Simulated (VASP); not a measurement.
# MoSe2: single point with PBE+D3(BJ)

The system is MoSe2, a slab with vacuum.

```xyz
3
Lattice="3.1800 0.0000 0.0000 -1.5900 2.7540 0.0000 0.0000 0.0000 32.0000" Properties=species:S:1:pos:R:3 pbc="T T T"
Mo    0.0000    0.0000   16.0000
Se    0.0000    1.8360   17.6230
Se    1.5900    0.9180   14.3770
```

```yaml
Program: VASP 6.6.1
Task: single point
Functional: PBE
Dispersion: D3(BJ)
Potentials_or_basis: VASP PAW PBE potentials, release 64 (Mo_sv, Se)
Cutoff: 400 eV
k_mesh: 15 × 15 × 1
Occupations: gaussian, width 0.1 eV
Spin: no spin polarisation
```

```yaml
Largest_force: 2.394 eV/Å
Band_gap_on_the_k_mesh: zero (bands 13 and 14 overlap by 0.32 eV)
Dispersion_energy_per_atom: -0.375 eV
```

Forces in eV/Å, atoms in the order of the input:
```
Mo   0.000  0.000  0.000
Se   0.000  0.000  2.394
Se   0.000  0.000 -2.394
```

Levels at points of the mesh, in eV from the Fermi level:
| k point | band 9 | band 10 | band 11 | band 12 | band 13 | band 14 | band 15 | band 16 | band 17 | band 18 |
| --- | --- | --- | --- | --- | --- | --- | --- | --- | --- | --- |
| (0.00, 0.00, 0.00) | -3.76 | -3.27 | -1.40 | -1.08 | -1.08 | 0.54 | 0.54 | 3.84 | 3.84 | 3.85 |

Run time: 4.7 min on 1 thread of Intel Xeon 8481C (shared host), peak memory 0.37 GiB.
